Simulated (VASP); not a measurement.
# Os (P6/mmm) in VASP: a series of runs, part 2 of 2

VASP 6.6.1.

## 3. Single point, r2SCAN

Contents of POSCAR:

```
Os
1.0
    2.6500710746      0.0000000000      0.0000000000
   -1.3250355373      2.2950288724      0.0000000000
    0.0000000000      0.0000000000      2.5455666102
Os
1
Direct
    0.0000000000      0.0000000000      0.0000000000
```

Contents of INCAR.step1:

```
SYSTEM = Os
PREC     = Accurate       ! precision mode
ENCUT    = 620            ! plane-wave cutoff, eV
ISMEAR   = 0              ! smearing method
SIGMA    = 0.1            ! smearing width, eV
LREAL    = .False.        ! projectors in reciprocal space
LASPH    = .True.         ! aspherical terms in the spheres
NELM     = 120            ! most SCF steps
NBANDS   = 14             ! bands
GGA      = PE             ! functional
ALGO     = Normal         ! electronic algorithm
EDIFF    = 1E-5           ! SCF threshold, eV
LWAVE    = .True.         ! write WAVECAR
LCHARG   = .False.        ! write CHGCAR
GGA_COMPAT= .False.
```

Contents of INCAR.step2:

```
SYSTEM = Os
PREC     = Accurate       ! precision mode
ENCUT    = 620            ! plane-wave cutoff, eV
EDIFF    = 1E-6           ! SCF threshold, eV
ISMEAR   = 0              ! smearing method
SIGMA    = 0.1            ! smearing width, eV
LREAL    = .False.        ! projectors in reciprocal space
LASPH    = .True.         ! aspherical terms in the spheres
NELM     = 120            ! most SCF steps
ALGO     = Normal         ! electronic algorithm
ISIF     = 2              ! what is computed and relaxed
LWAVE    = .False.        ! write WAVECAR
LCHARG   = .False.        ! write CHGCAR
METAGGA  = R2SCAN         ! meta-GGA
LMIXTAU  = .True.       
NBANDS   = 14             ! bands
ISTART   = 1            
GGA_COMPAT= .False.
```

Contents of KPOINTS:

```
Automatic mesh
0
Gamma
  24 24 22
  0 0 0
```

Potentials or basis: VASP PAW PBE potentials, release 64 (Os_sv_GW).

Started as:

```
> cat potpaw_PBE.64/Os_sv_GW/POTCAR > POTCAR
> cp INCAR.step1 INCAR
> mpirun -np 1 vasp_std > vasp.out
> cp INCAR.step2 INCAR
> mpirun -np 1 vasp_std > vasp.out
```

OUTCAR:

```text
SYSTEM = Os
   PREC = Accurate
   ENCUT = 620
   EDIFF = 1E-6
   ISMEAR = 0
   LREAL = .False.
   LASPH = .True.
   NELM = 120
   ISIF = 2
   METAGGA = R2SCAN
   ISTART = 1

 ion  position               nearest neighbor table
   1  0.000  0.000  0.000-

  LATTYP: Found a hexagonal cell.
 ALAT       =     2.6500710746
 C/A-ratio  =     0.9605654107

  Lattice vectors:

 A1 = (   2.6500710746,   0.0000000000,   0.0000000000)
 A2 = (  -1.3250355373,   2.2950288724,   0.0000000000)
 A3 = (   0.0000000000,   0.0000000000,   2.5455666102)

Analysis of symmetry for initial positions (statically):
=====================================================================
 Subroutine PRICEL returns:
 Original cell was already a primitive cell.

 Routine SETGRP: Setting up the symmetry group for a
 hexagonal supercell.

 Subroutine GETGRP returns: Found 24 space group operations
 (whereof 24 operations were pure point group operations)
 out of a pool of 24 trial point group operations.

The static configuration has the point symmetry D_6h.

Analysis of symmetry for dynamics (positions and initial velocities):
=====================================================================
 Subroutine PRICEL returns:
 Original cell was already a primitive cell.

 Routine SETGRP: Setting up the symmetry group for a
 hexagonal supercell.

 Subroutine GETGRP returns: Found 24 space group operations
 (whereof 24 operations were pure point group operations)
 out of a pool of 24 trial point group operations.

The dynamic configuration has the point symmetry D_6h.

 Subroutine INISYM returns: Found 24 space group operations
 (whereof 24 operations are pure point group operations),
 and found     1 'primitive' translations

----------------------------------------------------------------------------------------

[... 116 lines left out ...]
   LHFCALC =     F    Hartree Fock is set to
   AEXX    =    0.0000 exact exchange contribution
   IVDW    =     0    specifies the selected vdW correction
   LEPSILON=     F    determine dielectric tensor
   LRPA    =     F    only Hartree local field effects (RPA)
 non-spin polarized calculation
 Gauss-broadening in eV      SIGMA  =   0.10
  energy-cutoff  :      620.00
  volume of cell :       15.48
 maximum number of plane-waves:       568
 NGX is ok and might be reduce to    24

 number of electron      16.0000001 magnetization

 Free energy of the ion-electron system (eV)
  ---------------------------------------------------
  ext. energy  EPLUGINS =         0.00000000
  ---------------------------------------------------
  free energy    TOTEN  =       -52.87188482 eV

  energy without entropy =      -52.86554856  energy(sigma->0) =      -52.86871669

 E-fermi :  11.6740     XC(G=0): -15.0870

 val. band max:       11.6721887778   @ k =   0.3333   0.0000   0.2273
 cond. band min:      11.6775963905   @ k =   0.3333   0.3333   0.0455
 fundamental gap:      0.0054076127
 Fermi energy:        11.6740341513

 k-point     1 :       0.0000    0.0000    0.0000
  band No.  band energies     occupation
      1     -76.6353      2.00000
      2     -34.9108      2.00000
      3     -34.8523      2.00000
      4     -34.8523      2.00000
      5       1.4228      2.00000
      6       5.2954      2.00000
      7       9.0827      2.00000
      8       9.0827      2.00000
      9      14.4167      0.00000
     10      14.4167      0.00000
     11      26.3107      0.00000
     12      27.3016      0.00000
     13      33.9329      0.00000
     14      33.9329      0.00000
[... 377 lines left out ...]
      1     -76.5362      2.00000
      2     -35.9323      2.00000
      3     -35.1226      2.00000
      4     -34.7881      2.00000
      5       4.5386      2.00000
      6       6.3709      2.00000
      7      10.7988      2.00000
      8      11.3530      1.99999
      9      13.5778      0.00000
     10      15.2041      0.00000
     11      20.4323      0.00000
     12      25.6621      0.00000
     13      29.6740      0.00000
     14      34.4064      0.00000

 [... further k-points ...]

------------------------ aborting loop because EDIFF is reached ----------------------------------------

  FORCE on cell =-STRESS in cart. coord.  units (eV):
  Direction    XX          YY          ZZ          XY          YZ          ZX
  --------------------------------------------------------------------------------------
  -------------------------------------------------------------------------------------
  Total       -0.0624822     -0.0624822     -0.0438614      0.0000000      0.0000000      0.0000000
  in kB       -6.4660107     -6.4660107     -4.5390240      0.0000000      0.0000000      0.0000000
  external PRESSURE =      -5.8236818 kB  Pullay stress =       0.0000000 kB

 VOLUME and BASIS-vectors are now :
 -----------------------------------------------------------------------------
  energy-cutoff  :      620.00
  volume of cell :       15.48
      direct lattice vectors                 reciprocal lattice vectors
     2.650071075  0.000000000  0.000000000     0.377348370  0.217862183  0.000000000
    -1.325035537  2.295028872  0.000000000     0.000000000  0.435724366  0.000000000
     0.000000000  0.000000000  2.545566610     0.000000000  0.000000000  0.392839848

 POSITION                                       TOTAL-FORCE (eV/Angst)
 -----------------------------------------------------------------------------------
      0.00000      0.00000      0.00000         0.000000      0.000000      0.000000
 -----------------------------------------------------------------------------------
    total drift:                                0.000000      0.000000      0.000000

  FREE ENERGIE OF THE ION-ELECTRON SYSTEM (eV)
  ---------------------------------------------------
  free  energy   TOTEN  =       -52.8718848168 eV

  energy  without entropy=      -52.8655485571  energy(sigma->0) =      -52.86871669
```

Wall time 9.8 min (1 thread of Intel Xeon Platinum 8259CL at 2.50GHz (Skylake/Cascade Lake), shared host); peak memory 0.33 GiB.

What came out:

| Quantity | Value |
| --- | --- |
| Free energy | -52.8719 eV |
| Pressure | -0.6 GPa |
| Band gap on the k mesh | zero (bands 8 and 9 overlap by 5.24 eV) |

Stress tensor (GPa, compression positive):
```
-0.65  0.00  0.00
 0.00 -0.65  0.00
 0.00  0.00 -0.45
```

Caveat: the PAW data sets were made with another functional, which shifts forces and pressure a little; spin-orbit coupling is left out, which moves the levels of the heavy elements.

The gap in the log of VASP goes by the Fermi energy; the results here count the filled bands.